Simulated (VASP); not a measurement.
Write the native input for VASP 6.6.1 that does the following.

```
Task                   : single point
Functional             : PBE
Potentials or basis    : VASP PAW PBE potentials, release 64 (Dy_3, H), 4f in core
Cutoff                 : 500 eV
k mesh                 : 6 × 6 × 4
Occupations            : gaussian, width 0.1 eV
Spin                   : no spin polarisation
Dipole correction      : no
Mended                 : yes
Further INCAR settings : ALGO = Normal; EDIFF = 1e-06; NBANDS = 16
```

The structure of Dy2H lies in POSCAR:

```
Dy2H
1.0
    3.6055852590      0.0000000000      0.0000000000
   -1.8027926295      3.1225284298      0.0000000000
    0.0000000000      0.0000000000      5.5631288232
Dy H
2 1
Direct
    0.3333333333      0.6666666667      0.2428601453
    0.6666666667      0.3333333333      0.7571398547
    0.0000000000      0.0000000000      0.0000000000
```

The cell was built from a structure type or drawn by symmetry, and may not be a known phase.

One way to write it, as run:

INCAR

```
PREC     = Accurate       # precision mode
ENCUT    = 500            # plane-wave cutoff, eV
EDIFF    = 1E-6           # SCF threshold, eV
ISMEAR   = 0              # smearing method
SIGMA    = 0.1            # smearing width, eV
LREAL    = F              # projectors in reciprocal space
LASPH    = T              # aspherical terms in the spheres
NELM     = 200            # most SCF steps
ALGO     = Normal         # electronic algorithm
ISIF     = 2              # what is computed and relaxed
LWAVE    = F              # write WAVECAR
LCHARG   = F              # write CHGCAR
GGA      = PE             # functional
NBANDS   = 16             # bands
GGA_COMPAT= F            
LMAXMIX  = 6              # l up to which the mixer works
```

KPOINTS

```
regular mesh
0
Gamma
  6 6 4
```

Potentials or basis: VASP PAW PBE potentials, release 64 (Dy_3, H), 4f in core.

Command:

```sh
$ cat potpaw_PBE.64/Dy_3/POTCAR potpaw_PBE.64/H/POTCAR > POTCAR
$ mpirun -np 1 vasp_std > vasp.out
```

It gave:

```yaml
Pressure: 0.6 GPa
Largest_force: 0.070 eV/Å
Band_gap_on_the_k_mesh: zero (an odd number of electrons rules out a gap without spin polarisation)
```

Caveat: spin-orbit coupling is left out, which moves the levels of the heavy elements; the 4f electrons are frozen in the core, so they carry no moment and show no levels.

Run time: 14 s on 1 thread of AMD EPYC 9R45 96-Core Processor (Zen 5), on a shared host, peak memory 0.15 GiB.
